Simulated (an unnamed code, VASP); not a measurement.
# VH4 in VASP and in the unnamed code

File INCAR:

```
SYSTEM = VH4
  PREC = Accurate
  ENCUT = 600
  EDIFF = 1E-6
  ISMEAR = 0
  SIGMA = 0.1
  LREAL = .False.
  LASPH = .True.
  NELM = 150
  ALGO = Normal
  ISIF = 3
  LWAVE = .False.
  LCHARG = .False.
  ISPIN = 2
  MAGMOM = 2 0 0 0 0
  LORBIT = 11
  LMAXMIX = 4
  GGA = PE
  IBRION = 2
  NSW = 90
  EDIFFG = -0.04
```

File KPOINTS:

```
regular mesh
0
Gamma
  6 6 6
  0 0 0
```

The input POSCAR:

```
VH4
1.0
   -2.2064632900      2.2064632900      2.2064632900
    2.2064632900     -2.2064632900      2.2064632900
    2.2064632900      2.2064632900     -2.2064632900
V H
1 4
Direct
    0.0000000000      0.0000000000      0.0000000000
    0.0000000000      0.0000000000      0.5000000000
    0.5000000000      0.0000000000      0.0000000000
    0.5000000000      0.5000000000      0.5000000000
    0.0000000000      0.5000000000      0.0000000000
```

Input for the unnamed code:

```yaml
crystal:
  lattice:
    - [-2.20646329, 2.20646329, 2.20646329]
    - [2.20646329, -2.20646329, 2.20646329]
    - [2.20646329, 2.20646329, -2.20646329]
  atoms:
    - { symbol: V, position: [0.0, 0.0, 0.0], spin: 2.0 }
    - { symbol: H, position: [0.0, 0.0, 0.5] }
    - { symbol: H, position: [0.5, 0.0, 0.0] }
    - { symbol: H, position: [0.5, 0.5, 0.5] }
    - { symbol: H, position: [0.0, 0.5, 0.0] }
basis:
  ecutwfc: 420
kpoints:
  mp_grid: { grid: [6, 6, 6] }
hamiltonian:
  xc: pbe
scf:
  occupations: { method: gaussian, width: 0.1 }
  lower_state_search: "off"
output:
  forces: true
  stress: true
  eigenvalues: true
  populations: true
magnetization:
  spin_polarized: true
relax:
  adjacent_minimum: "off"
  f_tol: 0.04
  max_steps: 70
  cell: { stress_tol: 0.4 }
```

Change from the starting cell: species swapped into the NiHg4 type (Im-3m, No. 229).

Alike in both runs: task relaxation of cell and atoms; functional PBE; k mesh 6 × 6 × 6; occupations gaussian, width 0.1 eV; collinear spin.

|  | VASP | unnamed code |
| --- | --- | --- |
| version | VASP 6.6.1 | unnamed code |
| potentials or method | VASP PAW PBE potentials, release 64 (V_sv, H), cutoff 600 eV | scalar-relativistic, plane waves, PAW |
| valence electrons in the cell | 17 | 17 |

```csv
,VASP,unnamed code,unnamed code less VASP
"gap on the k mesh at the Fermi level, each at its own relaxed structure (eV)",none,none,-
net moment per atom (μB),0.26,0.26,0.000
size of the moment on the site where the two differ most (μB),1.19,0.86,-0.336
relaxed volume (Å³/atom),6.90,6.95,+0.043
relaxed cell length with the largest relative difference (Å),3.553,3.560,+0.0074
```

Site moments also hang on the region over which each program counts them. A gap of «none» marks a metal or a gap that the smearing closes.

Noted on VASP's run: the volume moved by over 15 %.

Cost of the runs:

|  | VASP | unnamed code |
| --- | --- | --- |
| wall time | not given | 9.1 s |
| run on | 1 core | 1 thread |
| processor | Intel Xeon 6975P-C (Granite Rapids) | Arm Neoverse V1 |
| launch command | `mpirun -np 1 vasp_std > vasp.out` | `dft run input.yaml --threads 1 --pin off --max-ram 2048MiB --backend cpu --events-out ev --progress --plain --runs-dir out` |

Each run was timed once on a shared host, so it is rough. The unnamed code's time covers its whole relaxation, of 5 steps. The unnamed code was a development build. These times show the scale of the cost.
